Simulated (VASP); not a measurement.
OsClF, a slab with vacuum:

```
Os F Cl
1.0
     3.47529    0.00000    0.00000
    -1.73764    3.00969    0.00000
     0.00000    0.00000   29.01497
Os F Cl
1 1 1
Direct
  0.00000 0.00000 0.31074
  0.33333 0.66667 0.34582
  0.66667 0.33333 0.27400
```

Base run:

- Program: VASP 6.6.1
- Functional: r2SCAN
- Potentials or basis: VASP PAW PBE potentials, release 64 (Os, F, Cl)
- Cutoff: 520 eV
- k mesh: 12 × 12 × 1
- Occupations: gaussian, width 0.01 eV
- Spin: no spin polarisation

Its results: band gap on the k mesh 1.84 eV, indirect (least direct gap 2.13 eV); largest force 0.196 eV/Å.

Question: The run is repeated on the same cell with these changes: functional from r2SCAN to PBE. What comes out?

Answer: Band gap on the k mesh 1.40 eV, indirect (least direct gap 1.72 eV); largest force 0.371 eV/Å.

r2SCAN gives the wider gap, since meta-GGAs in the generalised Kohn-Sham scheme recover part of the derivative discontinuity.

Caveats: spin-orbit coupling is left out, which moves the levels of the heavy elements; the PAW data sets were made with another functional, which shifts forces and pressure a little (some runs).

A k mesh can miss the band edges.

Wall-clock times with 3 atoms in the input: PBE single point, 5.4 min; r2SCAN single point, 22 min. They ran on one MPI rank of Intel Xeon Platinum 8259CL (Skylake/Cascade Lake). Launch command: `mpirun -np 1 vasp_std > vasp.out`. This isn't a like-for-like benchmark. The hosts were shared, so the times are rough.
